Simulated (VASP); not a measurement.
Hf3ZrTe8, 12 atoms in the cell. Symmetry: P-3m1, No. 164, trigonal system. Conventional cell: a = 3.975 Å, b = 3.975 Å, c = 28.624 Å, α = 90.00°, β = 90.00°, γ = 120.00°. Zr (site symmetry -3m) has 6 Te at 2.92 Å within 3.8 Å. Hf (site symmetry 3m) has 6 Te at 2.90 Å within 3.8 Å. Hf (site symmetry -3m) has 6 Te at 2.90 Å within 3.8 Å. Te (site symmetry 3m) has 3 Hf at 2.90 Å within 3.8 Å. Within 3.8 Å of Te (site symmetry 3m) lie 3 Hf at 2.90 Å. Te (site symmetry 3m) has 3 Hf at 2.90 Å within 3.8 Å. Te (site symmetry 3m) has 3 Zr at 2.92 Å within 3.8 Å. 

| Property | Result |
| --- | --- |
| Program | VASP 6.6.1 |
| Task | single point |
| Functional | PBE |
| Potentials or basis | VASP PAW PBE potentials, release 64 (Zr_sv, Hf_pv, Te) |
| Cutoff | 500 eV |
| k mesh | 6 × 6 × 1 |
| Occupations | gaussian, width 0.1 eV |
| Spin | no spin polarisation |
| Dipole correction | no |
| Further INCAR settings | ALGO = Normal; EDIFF = 1e-06; NBANDS = 57 |

Potentials or basis: VASP PAW PBE potentials, release 64 (Zr_sv, Hf_pv, Te).

The run is started by

```sh
$ cat potpaw_PBE.64/Zr_sv/POTCAR potpaw_PBE.64/Hf_pv/POTCAR potpaw_PBE.64/Te/POTCAR > POTCAR
$ mpirun -np 1 vasp_std > vasp.out
```

Hardware: 1 thread of Intel Xeon 8481C (shared host).

Problem. Estimate the wall time of this run.

Solution. It took 10 min on 1 thread of Intel Xeon 8481C, with other jobs on the host, peak memory 0.51 GiB. Counts: scf iterations 25, k points 7.
